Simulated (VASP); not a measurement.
# TiTe2 in VASP: settings compared, part 2 of 2

VASP 6.6.1. Earlier steps stand in the parts before.

## (4) Single point, LDA

This run uses another cell than the first one.

INCAR

```
PREC     = Accurate       # precision mode
ENCUT    = 520            # plane-wave cutoff, eV
EDIFF    = 1E-7           # SCF threshold, eV
ISMEAR   = -1             # smearing method
SIGMA    = 0.02           # smearing width, eV
LREAL    = F              # projectors in reciprocal space
LASPH    = T              # aspherical terms in the spheres
NELM     = 100            # most SCF steps
ALGO     = Normal         # electronic algorithm
ISIF     = 2              # what is computed and relaxed
LWAVE    = F              # write WAVECAR
LCHARG   = T              # write CHGCAR
LDIPOL   = T            
IDIPOL   = 3            
DIPOL    = 0.5 0.5 0.290
LELF     = T              # ELF
LVHAR    = T            
LVACPOTAV= T            
NBANDS   = 19             # bands
```

KPOINTS

```
Automatic mesh
0
Gamma
  12 12 1
```

POSCAR

```
TiTe2
1.0
    3.7880850563      0.0000000000      0.0000000000
   -1.8940425281      3.2805778905      0.0000000000
    0.0000000000      0.0000000000     31.0348229728
Ti Te
1 2
Direct
    0.0000000000      0.0000000000      0.2899968209
    0.3333333333      0.6666666667      0.3450340296
    0.6666666667      0.3333333333      0.2349596123
```

Potentials or basis: VASP PAW LDA potentials, release 64 (Ti_sv, Te).

Started as:

```console
$ cat potpaw_LDA.64/Ti_sv/POTCAR potpaw_LDA.64/Te/POTCAR > POTCAR
$ mpirun -np 1 vasp_std > vasp.out
```

OUTCAR:

```text
PREC = Accurate
   ENCUT = 520
   EDIFF = 1E-7
   ISMEAR = -1
   LREAL = F
   LASPH = T
   NELM = 100
   ISIF = 2

 ion  position               nearest neighbor table
   1  0.000  0.000  0.290-   3 2.78   3 2.78   3 2.78   2 2.78   2 2.78   2 2.78
   2  0.333  0.667  0.345-   1 2.78   1 2.78   1 2.78
   3  0.667  0.333  0.235-   1 2.78   1 2.78   1 2.78

  LATTYP: Found a hexagonal cell.
 ALAT       =     3.7880850563
 C/A-ratio  =     8.1927471299

  Lattice vectors:

 A1 = (   3.7880850563,   0.0000000000,   0.0000000000)
 A2 = (  -1.8940425281,   3.2805778905,   0.0000000000)
 A3 = (   0.0000000000,   0.0000000000,  31.0348229728)

Analysis of symmetry for initial positions (statically):
=====================================================================
 Subroutine PRICEL returns:
 Original cell was already a primitive cell.

 Routine SETGRP: Setting up the symmetry group for a
 hexagonal supercell.

 Subroutine GETGRP returns: Found 12 space group operations
 (whereof  6 operations were pure point group operations)
 out of a pool of 24 trial point group operations.

The static configuration has the point symmetry C_3v.
 The point group associated with its full space group is D_3d.

Analysis of symmetry for dynamics (positions and initial velocities):
=====================================================================
 Subroutine PRICEL returns:
 Original cell was already a primitive cell.

 Routine SETGRP: Setting up the symmetry group for a
 hexagonal supercell.

 Subroutine GETGRP returns: Found 12 space group operations
 (whereof  6 operations were pure point group operations)
 out of a pool of 24 trial point group operations.

The dynamic configuration has the point symmetry C_3v.
 The point group associated with its full space group is D_3d.

 Subroutine INISYM returns: Found 12 space group operations
 (whereof  6 operations are pure point group operations),
 and found     1 'primitive' translations

----------------------------------------------------------------------------------------

                                     Primitive cell

  volume of cell :     385.6731

  direct lattice vectors                    reciprocal lattice vectors
     3.788085056  0.000000000  0.000000000     0.263985625  0.152412171  0.000000000
    -1.894042528  3.280577891  0.000000000     0.000000000  0.304824343  0.000000000
     0.000000000  0.000000000 31.034822973     0.000000000  0.000000000  0.032221869

  length of vectors
     3.788085056  3.788085056 31.034822973     0.304824343  0.304824343  0.032221869

  position of ions in fractional coordinates (direct lattice)
     0.000000000  0.000000000  0.289996821
     0.333333333  0.666666667  0.345034030
     0.666666667  0.333333333  0.234959612

  ion indices of the primitive-cell ions
   primitive index   ion index
                 1           1
                 2           2
                 3           3

----------------------------------------------------------------------------------------

 KPOINTS: Automatic mesh

Automatic generation of k-mesh.
 Grid dimensions read from file:
 generate k-points for:   12   12    1

[... 21 lines left out ...]
  0.083333  0.000000  0.000000      6.000000
  0.166667  0.000000  0.000000      6.000000
  0.250000  0.000000  0.000000      6.000000
  0.333333  0.000000  0.000000      6.000000
  0.416667 -0.000000  0.000000      6.000000
[... 11 lines left out ...]
  0.333333  0.250000  0.000000     12.000000
  0.333333  0.333333  0.000000      2.000000
   k-points           NKPTS =     19   k-points in BZ     NKDIM =     19   number of bands    NBANDS=     19
   number of dos      NEDOS =    301   number of ions     NIONS =      3
   total plane-waves  NPLWV = 188160
   dimension x,y,z NGX =    28 NGY =   28 NGZ =  240
   dimension x,y,z NGXF=    56 NGYF=   56 NGZF=  480
   ions per type =               1   2
   NGX,Y,Z   is equivalent  to a cutoff of  12.29, 12.29, 12.86 a.u.
   NGXF,Y,Z  is equivalent  to a cutoff of  24.58, 24.58, 25.71 a.u.
 SYSTEM =  unknown system
   PREC   = accura    normal or accurate (medium, high low for compatibility)
   ISTART =      0    job   : 0-new  1-cont  2-samecut
   ICHARG =      2    charge: 1-file 2-atom 10-const
   ISPIN  =      1    spin polarized calculation?
   LNONCOLLINEAR =      F non collinear calculations
   LSORBIT =      F    spin-orbit coupling
   LASPH  =      T    aspherical Exc in radial PAW
   ENCUT  =  520.0 eV  38.22 Ry    6.18 a.u.   7.04  7.04 57.70*2*pi/ulx,y,z
   NELM   =    100;   NELMIN=  2; NELMDL= -5     # of ELM steps
   EDIFF  = 0.1E-06   stopping-criterion for ELM
   LREAL  =      F    real-space projection
   EDIFFG = 0.1E-05   stopping-criterion for IOM
   NSW    =      0    number of steps for IOM
   IBRION =     -1    ionic relax: 0-MD 1-quasi-New 2-CG
   NFREE  =      0    steps in history (QN), initial steepest desc. (CG)
   ISIF   =      2    stress and relaxation
   ISYM   =      2    0-nonsym 1-usesym 2-fastsym
   POTIM  = 0.5000    time-step for ionic-motion
   TEBEG  =    0.0;   TEEND  =   0.0 temperature during run
   PSTRESS=    0.0 pullay stress
   NELECT =      24.0000    total number of electrons
   NUPDOWN=      -1.0000    fix difference up-down
   EMIN   =  10.00;   EMAX   =-10.00  energy-range for DOS
   EFERMI =   0.00;   METHOD = LEGACY
   ISMEAR =    -1;   SIGMA  =   0.02  broadening in eV -4-tet -1-fermi 0-gaus
   EFERMI_NEDOS =   21; number of points for ismear=-14 and -15
   IALGO  =     38    algorithm
   IMIX   =      4    mixing-type and parameters
     AMIX     =   0.40;   BMIX     =  1.00
     AMIX_MAG =   1.60;   BMIX_MAG =  1.00
  volume/ion in A,a.u.               =     128.56       867.55
  Fermi-wavevector in a.u.,A,eV,Ry     =   0.648742  1.225945  5.726235  0.420866
  Thomas-Fermi vector in A             =   1.717473
   LORBIT       =      0    0 simple, 1 ext, 2 COOP (PROOUT), +10 PAW based schemes
   GGA     = CA    functional components
   LHFCALC =     F    Hartree Fock is set to
   AEXX    =    0.0000 exact exchange contribution
   IVDW    =     0    specifies the selected vdW correction
   LEPSILON=     F    determine dielectric tensor
   LRPA    =     F    only Hartree local field effects (RPA)
 non-spin polarized calculation
  energy-cutoff  :      520.00
  volume of cell :      385.67
 maximum number of plane-waves:     10435
   NGX = 15   NGY = 15   NGZ =115

 dipolmoment           0.000000      0.000000     -0.000005 electrons x Angstroem

 number of electron      23.9999996 magnetization

 dipolmoment           0.000000      0.000000      0.000001 electrons x Angstroem

 Free energy of the ion-electron system (eV)
  ---------------------------------------------------
  ext. energy  EPLUGINS =         0.00000000
  ---------------------------------------------------
  free energy    TOTEN  =       -17.98366290 eV

  energy without entropy =      -17.98182756  energy(sigma->0) =      -17.98274523

 E-fermi :  -2.7688     XC(G=0):  -2.5006

 val. band max:       -2.8009465904   @ k =   0.4167  -0.0000   0.0000
 cond. band min:      -2.7227772541   @ k =   0.3333   0.0000   0.0000
 fundamental gap:      0.0781693363
 Fermi energy:        -2.7687922338

 k-point     1 :       0.0000    0.0000    0.0000
  band No.  band energies     occupation
      1     -59.5444      2.00000
      2     -36.1752      2.00000
      3     -36.1752      2.00000
      4     -36.1509      2.00000
      5     -14.6826      2.00000
      6     -13.8129      2.00000
[... 395 lines left out ...]
      6     -12.9312      2.00000
[... 11 lines left out ...]
     18       2.3928      0.00000
     19       3.5335      0.00000

------------------------ aborting loop because EDIFF is reached ----------------------------------------

 vacuum level on the upper side and lower side of the slab       (xc-potential included)        -0.122        -0.120

  FORCE on cell =-STRESS in cart. coord.  units (eV):
  Direction    XX          YY          ZZ          XY          YZ          ZX
  --------------------------------------------------------------------------------------
  -------------------------------------------------------------------------------------
  Total       -2.4666925     -2.4666925     -1.2348130     -0.0000000      0.0000000     -0.0000000
  in kB      -10.2472246    -10.2472246     -5.1297054     -0.0000000      0.0000000     -0.0000000
  external PRESSURE =      -8.5413849 kB  Pullay stress =       0.0000000 kB

 VOLUME and BASIS-vectors are now :
 -----------------------------------------------------------------------------
  energy-cutoff  :      520.00
  volume of cell :      385.67
      direct lattice vectors                 reciprocal lattice vectors
     3.788085056  0.000000000  0.000000000     0.263985625  0.152412171  0.000000000
    -1.894042528  3.280577891  0.000000000     0.000000000  0.304824343  0.000000000
     0.000000000  0.000000000 31.034822973     0.000000000  0.000000000  0.032221869

 POSITION                                       TOTAL-FORCE (eV/Angst)
 -----------------------------------------------------------------------------------
      0.00000      0.00000      9.00000         0.000000      0.000000     -0.000000
     -0.00000      2.18705     10.70807        -0.000000     -0.000000     -0.358600
      1.89404      1.09353      7.29193        -0.000000      0.000000      0.358600
 -----------------------------------------------------------------------------------
    total drift:                               -0.000000     -0.000000      0.000081

  FREE ENERGIE OF THE ION-ELECTRON SYSTEM (eV)
  ---------------------------------------------------
  free  energy   TOTEN  =       -17.9836628955 eV

  energy  without entropy=      -17.9818275582  energy(sigma->0) =      -17.98274523

 vacuum level on the upper side and lower side of the slab         2.446         2.446
```

It took 2.3 min on 1 thread of Intel Xeon 6975P-C (Granite Rapids), shared host; peak memory 0.42 GiB.

Results:

```yaml
Free_energy: -17.9837 eV
Largest_force: 0.359 eV/Å
Band_gap_on_the_k_mesh: zero (bands 12 and 13 overlap by 0.46 eV)
Work_function_of_the_upper_face: 5.21 eV
Work_function_of_the_lower_face: 5.21 eV
```

Forces in eV/Å, atoms in the order of the input:
```
Ti   0.000  0.000  0.000
Te   0.000  0.000 -0.359
Te   0.000  0.000  0.359
```

Levels at points of the mesh, in eV from the Fermi level:
```csv
k point,band 10,band 11,band 12,band 13,band 14,band 15
"(0.00, 0.00, 0.00)",-1.22,0.40,0.40,0.56,1.10,1.10
"(0.50, 0.00, 0.00)",-1.73,-1.62,-0.66,-0.06,1.12,1.41
```

Caveat: spin-orbit coupling is left out, which moves the levels of the heavy elements.

## (5) Single point, r2SCAN

This run uses another cell than the first one.

POSCAR is that of step 4.

INCAR.step1

```
SYSTEM = TiTe2
ALGO     = Normal         ! electronic algorithm
DIPOL    = 0.5 0.5 0.290
EDIFF    = 1E-4           ! SCF threshold, eV
ENCUT    = 520            ! plane-wave cutoff, eV
GGA      = PE             ! functional
IDIPOL   = 3            
ISMEAR   = -1             ! smearing method
LASPH    = .True.         ! aspherical terms in the spheres
LCHARG   = .False.        ! write CHGCAR
LDIPOL   = .True.       
LREAL    = .False.        ! projectors in reciprocal space
LWAVE    = .True.         ! write WAVECAR
NBANDS   = 19             ! bands
NELM     = 100            ! most SCF steps
PREC     = Accurate       ! precision mode
SIGMA    = 0.02           ! smearing width, eV
```

INCAR.step2

```
SYSTEM = TiTe2
ALGO     = Normal         ! electronic algorithm
DIPOL    = 0.5 0.5 0.290
EDIFF    = 1E-6           ! SCF threshold, eV
ENCUT    = 520            ! plane-wave cutoff, eV
IDIPOL   = 3            
ISIF     = 2              ! what is computed and relaxed
ISMEAR   = -1             ! smearing method
ISTART   = 1            
LASPH    = .True.         ! aspherical terms in the spheres
LCHARG   = .False.        ! write CHGCAR
LDIPOL   = .True.       
LMIXTAU  = .True.       
LREAL    = .False.        ! projectors in reciprocal space
LWAVE    = .False.        ! write WAVECAR
METAGGA  = R2SCAN         ! meta-GGA
NBANDS   = 19             ! bands
NELM     = 100            ! most SCF steps
PREC     = Accurate       ! precision mode
SIGMA    = 0.02           ! smearing width, eV
```

KPOINTS

```
k-points
0
Gamma
  12 12 1
  0 0 0
```

Potentials or basis: VASP PAW PBE potentials, release 64 (Ti_sv, Te).

Started as:

```console
$ cat potpaw_PBE.64/Ti_sv/POTCAR potpaw_PBE.64/Te/POTCAR > POTCAR
$ cp INCAR.step1 INCAR
$ mpirun -np 1 vasp_std > vasp.out
$ cp INCAR.step2 INCAR
$ mpirun -np 1 vasp_std > vasp.out
```

Run time: 9.5 min. Hardware: 1 thread of Intel Xeon 6975P-C (Granite Rapids), shared host; peak memory 0.57 GiB.

It converged, with:

```
Free energy            : -66.2085 eV
Largest force          : 0.020 eV/Å
Band gap on the k mesh : zero (bands 12 and 13 overlap by 0.43 eV)
```

Forces in eV/Å, atoms in the order of the input:
```
Ti   0.000  0.000  0.000
Te   0.000  0.000  0.020
Te   0.000  0.000 -0.020
```

Levels at points of the mesh, in eV from the Fermi level:
```
           k point  band 9  band 10  band 11  band 12  band 13  band 14  band 15  band 16
(0.00, 0.00, 0.00)   -1.88    -1.51     0.37     0.37     0.66     0.90     0.90     3.36
(0.50, 0.00, 0.00)   -2.52    -2.11    -1.98    -0.98    -0.06     1.16     1.55     3.01
```

Caveat: the PAW data sets were made with another functional, which shifts forces and pressure a little; spin-orbit coupling is left out, which moves the levels of the heavy elements.

## (6) Relaxation of cell and atoms, PBE

This run uses another cell than the first one.

INCAR

```
PREC = Accurate
ENCUT = 500
EDIFF = 1E-7
ISMEAR = -1
SIGMA = 0.02
LREAL = False
LASPH = True
NELM = 120
ALGO = Normal
ISIF = 3
LWAVE = False
LCHARG = False
LDIPOL = True
IDIPOL = 3
DIPOL = 0.5 0.5 0.500
GGA = PE
IBRION = 2
NSW = 80
EDIFFG = -0.005
GGA_COMPAT = False
NELMIN = 4
NELMDL = -8
LATTICE_CONSTRAINTS = .TRUE. .TRUE. .FALSE.
```

KPOINTS

```
Automatic mesh
0
Gamma
  6 6 1
```

POSCAR

```
TiTe2
1.0
    4.4512342400      0.0000000000      0.0000000000
   -2.2256171200      3.8548819300      0.0000000000
    0.0000000000      0.0000000000     18.0000000000
Ti Te
1 2
Direct
    0.0000000000      0.0000000000      0.5000000000
    0.3333333333      0.6666666667      0.6004836524
    0.6666666667      0.3333333333      0.3995163476
```

Potentials or basis: VASP PAW PBE potentials, release 64 (Ti_sv, Te).

Started as:

```console
$ cat potpaw_PBE.64/Ti_sv/POTCAR potpaw_PBE.64/Te/POTCAR > POTCAR
$ mpirun -np 1 vasp_std > vasp.out
```

Wall time 3.6 min (1 thread of AMD EPYC 9R45 (Zen 5), shared host); peak memory 0.38 GiB.

The run converged. Its results:

| Property | Result |
| --- | --- |
| Free energy | -16.1722 eV |
| Relaxed cell | a = 3.782 Å, b = 3.782 Å, c = 18.000 Å, α = 90.00°, β = 90.00°, γ = 120.00° |
| Space group after relaxing (to 0.1 Å) | P-3m1 (No. 164) |
| Energy gained by relaxing | 581.0 meV/atom |
| Ionic steps | 9 |
| Band gap on the k mesh | zero (bands 12 and 13 overlap by 0.48 eV) |

The path:
```csv
step,energy change (eV),largest force (eV/Å),pressure (GPa),volume (Å³)
1,0.0000,1.6308,-3.89,308.86
2,-1.7121,0.2926,-0.90,232.03
3,-1.7428,0.0099,-0.07,224.04
4,-1.7427,0.0501,0.11,222.48
5,-1.7430,0.0010,-0.03,223.51
6,-1.7430,0.0117,0.00,223.25
7,-1.7430,0.0109,0.00,223.27
8,-1.7431,0.0080,0.00,223.20
9,-1.7431,0.0007,0.00,223.01
```

Final structure:
```xyz
3
Lattice="3.7823 0.0000 0.0000 -1.8912 3.2756 0.0000 0.0000 0.0000 18.0000" Properties=species:S:1:pos:R:3 pbc="T T T"
Ti    0.0000    0.0000    9.0000
Te    0.0000    2.1837   10.7235
Te    1.8912    1.0919    7.2765
```

Levels at points of the mesh, in eV from the Fermi level:
| k point | band 8 | band 9 | band 10 | band 11 | band 12 | band 13 | band 14 | band 15 | band 16 |
| --- | --- | --- | --- | --- | --- | --- | --- | --- | --- |
| (0.00, 0.00, 0.00) | -1.44 | -1.44 | -1.23 | 0.47 | 0.47 | 0.61 | 1.17 | 1.17 | 3.42 |
| (0.50, 0.00, 0.00) | -3.81 | -2.15 | -1.68 | -1.63 | -0.61 | -0.01 | 1.22 | 1.53 | 3.07 |

Caveat: the volume moved by over 15 % at a fixed basis, so the end points are rough; the relaxation moved the vacuum too, so the length across it says nothing of the material; spin-orbit coupling is left out, which moves the levels of the heavy elements.

## (7) The runs side by side

| task | level | potentials or basis | cell | k mesh | cutoff (eV) | gap on the mesh (eV) | largest force (eV/Å) |
| --- | --- | --- | --- | --- | --- | --- | --- |
| single point | PBEsol | VASP PAW PBE potentials, release 64 (Ti_sv, Te) | a = 3.665, b = 3.665, c = 31.035 Å, angles 90.0, 90.0, 120.0°, 3 atoms, atomic positions A | 12 × 12 × 1 | 520 | none | 0.02 |
| single point | PBE | VASP PAW PBE potentials, release 64 (Ti_sv, Te) | a = 3.788, b = 3.788, c = 31.035 Å, angles 90.0, 90.0, 120.0°, 3 atoms, atomic positions B | 12 × 12 × 1 | 520 | none | 0.17 |
| single point | LDA | VASP PAW LDA potentials, release 64 (Ti_sv, Te) | a = 3.788, b = 3.788, c = 31.035 Å, angles 90.0, 90.0, 120.0°, 3 atoms, atomic positions B | 12 × 12 × 1 | 520 | none | 0.36 |
| single point | r2SCAN | VASP PAW PBE potentials, release 64 (Ti_sv, Te) | a = 3.788, b = 3.788, c = 31.035 Å, angles 90.0, 90.0, 120.0°, 3 atoms, atomic positions B | 12 × 12 × 1 | 520 | none | 0.02 |
| relaxation of cell and atoms | PBE | VASP PAW PBE potentials, release 64 (Ti_sv, Te) | relaxed from a = 4.451, b = 4.451, c = 18.000 Å, angles 90.0, 90.0, 120.0°, 3 atoms, atomic positions C | 6 × 6 × 1 | 500 | none | - |

Alike in all rows: no spin polarisation; smearing fermi-dirac 0.02 eV.

Caveats: spin-orbit coupling is left out, which moves the levels of the heavy elements; the PAW data sets were made with another functional, which shifts forces and pressure a little (at least some runs); the volume moved by over 15 % at a fixed basis, so the end points are rough (at least some runs); the relaxation moved the vacuum too, so the length across it says nothing of the material (at least some runs).

Total energies depend on the potentials used, so only differences within one code and one set of settings carry meaning.

The gap in the log of VASP goes by the Fermi energy; the results here count the filled bands.